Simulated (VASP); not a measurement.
Input of a VASP 6.6.1 run:

Contents of INCAR:

```
SYSTEM = Au
PREC = Accurate
ENCUT = 400
EDIFF = 1E-8
ISMEAR = -1
SIGMA = 0.03
LREAL = .False.
LASPH = .True.
NELM = 120
ALGO = Normal
ISIF = 2
LWAVE = .False.
LCHARG = .False.
GGA = PS
LEFG = .True.
NBANDS = 18
GGA_COMPAT = .False.
```

File KPOINTS:

```
Automatic mesh
0
Gamma
  14 14 8
  0 0 0
```

Contents of POSCAR:

```
Au
1.0
    2.9869983627      0.0000000000      0.0000000000
   -1.4934991814      2.5868164632      0.0000000000
    0.0000000000      0.0000000000      4.8800000000
Au
2
Direct
    0.3333333333      0.6666666667      0.7500000000
    0.6666666667      0.3333333333      0.2500000000
```

Potentials or basis: VASP PAW PBE potentials, release 64 (Au).

Launch:

```sh
$ cat potpaw_PBE.64/Au/POTCAR > POTCAR
$ mpirun -np 1 vasp_std > vasp.out
```

What does it give for the band gap on the k mesh?

Zero (bands 11 and 12 overlap by 5.88 eV).

Predict the pressure.

-13.0 GPa.

Electric field gradients, principal values (V/Å²):
| atom | least | middle | greatest (by size) |
| --- | --- | --- | --- |
| 1 Au | -3.181 | -3.184 | 6.365 |
| 2 Au | -3.181 | -3.184 | 6.365 |

Caveat: the cell differs from its parent crystal (equal xx and yy strain of +3 %); the cell stands under tension; without QUAD_EFG the Cq values of the log hold for a quadrupole moment of 1 mb, not for the nuclei; the PAW data sets were made with another functional, which shifts forces and pressure a little; spin-orbit coupling is left out, which moves the levels of the heavy elements.

Timing: the VASP run behind this (2 atoms in its input) needed 37 s (wall time) on one MPI rank of Intel Xeon 8481C. The host was shared with other jobs, which can slow a run.
